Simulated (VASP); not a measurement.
Here is a VASP 6.6.1 calculation.

Contents of INCAR:

```
SYSTEM = Si62As
PREC     = Accurate       ! precision mode
ENCUT    = 520            ! plane-wave cutoff, eV
EDIFF    = 1E-6           ! SCF threshold, eV
ISMEAR   = -1             ! smearing method
SIGMA    = 0.05           ! smearing width, eV
LREAL    = Auto         
LASPH    = .True.         ! aspherical terms in the spheres
NELM     = 60             ! most SCF steps
ALGO     = Normal         ! electronic algorithm
ISIF     = 2              ! what is computed and relaxed
LWAVE    = .False.        ! write WAVECAR
LCHARG   = .False.        ! write CHGCAR
GGA      = CA             ! functional
NELECT   = 252.0        
NBANDS   = 164            ! bands
```

KPOINTS

```
Automatic mesh
0
Gamma
  1 1 1
  0 0 0
```

The input POSCAR:

```
Si62As
1.0
   10.8600000000      0.0000000000      0.0000000000
    0.0000000000     10.8600000000      0.0000000000
    0.0000000000      0.0000000000     10.8600000000
Si As
62 1
Direct
    0.5002650092     -0.0004777164      0.0019815838
    0.6263659300      0.1196239411      0.1303815838
    0.7488916206      0.2485790055      0.0014457643
    0.8765625230      0.3755797422      0.1244532228
    0.7508850829     -0.0076253223      0.2576265193
    0.8741544199      0.1251817680      0.3746168508
    0.0000144567      0.0010166667     -0.0004295580
    0.1263480663      0.1243039595      0.1256970534
    0.2494480663      0.2503206262     -0.0002915285
    0.3754732965      0.3734080110      0.1256932781
    0.4987497238      0.4997493554     -0.0004436464
    0.6243601289      0.6255809392      0.1248307551
    0.7496446593      0.7501196133     -0.0004266114
    0.8741836096      0.8753950276      0.1248418048
    0.2517502762     -0.0004920810      0.2504959484
    0.3802162063      0.1195623389      0.3765655617
    0.5002844383      0.2480298343      0.2505002762
    0.6243604972      0.3746096685      0.3746095764
    0.7476695212      0.5008976059      0.2495935543
    0.8737573665      0.6260108656      0.3702963168
    0.5074405157     -0.0076920810      0.5011180479
    0.6243652855      0.1251659300      0.6244142726
    0.7496436464      0.2504625230      0.4999104972
    0.8733007366      0.3776504604      0.6235249540
    0.7476695212      0.0004033149      0.7491040516
    0.8765427256      0.1255663904      0.8744196133
   -0.0018038674      0.5015883978     -0.0027282689
    0.1242126151      0.6232569061      0.1244189687
    0.2513054328      0.7509416206      0.0015137201
    0.3802522099      0.8734358195      0.1304784530
    0.0000277164      0.2504284530      0.2490083794
    0.1251162063      0.3746915285      0.3750400552
    0.2493453039      0.4997642726      0.2489563536
    0.3745673112      0.6255939227      0.3746127072
    0.5074687845      0.7488773481      0.2577228361
   -0.0011414365      0.0004089319      0.4979020258
    0.1242066298      0.1255776243      0.6267460405
    0.2512928177      0.2485220074      0.4990885820
    0.3742201657      0.3755686004      0.6267889503
    0.4993471455      0.5009162063      0.4979062615
    0.6200909761      0.6261139963      0.6238883978
    0.8737941068      0.8797005525      0.6240313076
    0.2493511971      0.0010510129      0.7502387661
    0.3754521179      0.1243299263      0.8766034070
    0.4987689687      0.2504393186      0.7502669429
    0.6248508287      0.3747493554      0.8752663904
    0.7472019337      0.5035541436      0.7464535912
    0.8732780847      0.6265007366      0.8723625230
   -0.0011127072      0.7521035912      0.2496061694
    0.1251797422      0.8754166667      0.3746076427
   -0.0036972376      0.5034669429      0.4974110497
    0.1221128913      0.6264716390      0.6235314917
    0.2493063536      0.7501177716      0.4999151934
    0.3745968692      0.8753945672      0.6244324125
   -0.0017844383      0.2527338858      0.7484330571
    0.1246623389      0.3751159300      0.8749086556
    0.2470396869      0.5015672192      0.7484358195
    0.3742000921      0.6232349908      0.8744366483
    0.4993717311      0.7520985267      0.7491119705
    0.6243628913      0.8754136280      0.8754191529
   -0.0036623389      0.7525887661      0.7465762431
    0.1251331492      0.8749826888      0.8753386740
    0.6595528545      0.8402293738      0.4098175875
```

Potentials or basis: VASP PAW LDA potentials, release 64 (Si, As).

The run is started by

```bash
$ cat potpaw_LDA.64/Si/POTCAR potpaw_LDA.64/As/POTCAR > POTCAR
$ mpirun -np 1 vasp_gam > vasp.out
```

**Question.** Predict the largest force.

**Answer.** 0.831 eV/Å.

Forces in eV/Å, atoms in the order of the input:
```
Si   0.000  0.000 -0.002
Si  -0.034  0.029 -0.029
Si   0.013 -0.028  0.028
Si   0.009 -0.001  0.003
Si  -0.058  0.033 -0.033
Si   0.010 -0.001  0.004
Si   0.002 -0.022  0.007
Si   0.002  0.008 -0.007
Si   0.017 -0.018  0.018
Si  -0.008 -0.001 -0.008
Si   0.024 -0.001  0.008
Si   0.005 -0.010  0.002
Si  -0.006  0.006 -0.014
Si   0.010 -0.004  0.001
Si  -0.002 -0.001  0.001
Si  -0.029  0.029 -0.034
Si   0.000  0.001  0.000
Si   0.009 -0.023  0.008
Si  -0.016 -0.002 -0.012
Si   0.152 -0.152  0.029
Si  -0.036  0.035 -0.058
Si   0.004 -0.001  0.011
Si  -0.005  0.013 -0.006
Si   0.001 -0.022  0.002
Si  -0.016  0.012  0.003
Si   0.009 -0.003  0.002
Si   0.015 -0.015  0.018
Si   0.001 -0.010  0.004
Si   0.027 -0.014  0.027
Si  -0.029  0.035 -0.030
Si   0.001 -0.007  0.022
Si   0.026 -0.024 -0.022
Si   0.008 -0.001  0.023
Si   0.002 -0.011  0.004
Si  -0.036  0.059 -0.035
Si   0.003  0.012 -0.017
Si   0.001 -0.003  0.010
Si   0.027 -0.027  0.013
Si   0.003 -0.001  0.009
Si  -0.012 -0.004 -0.017
Si   0.031 -0.153  0.153
Si   0.152 -0.029  0.152
Si   0.008 -0.024  0.001
Si  -0.008  0.008  0.001
Si   0.024 -0.008  0.002
Si  -0.021 -0.025  0.025
Si   0.023 -0.049  0.049
Si   0.001 -0.002  0.022
Si   0.002  0.018 -0.012
Si   0.021 -0.011  0.011
Si   0.047 -0.048  0.024
Si   0.022 -0.001  0.001
Si  -0.013  0.005 -0.006
Si   0.002 -0.004  0.011
Si   0.015 -0.018  0.015
Si  -0.011  0.013 -0.014
Si   0.018 -0.014  0.015
Si   0.003 -0.010  0.001
Si  -0.013  0.018  0.003
Si   0.009 -0.008  0.023
Si   0.047 -0.024  0.046
Si   0.025  0.022  0.024
As  -0.479  0.479 -0.481
```

Caveat: the k points lie up to 0.58 Å⁻¹ apart; the cell carries a net charge on a neutralising background, which shifts energy and pressure.

The LDA single point behind this (63 atoms in its input) took 4.3 min on one MPI rank of Intel Xeon Platinum 8259CL (Skylake/Cascade Lake). The host was shared with other jobs.
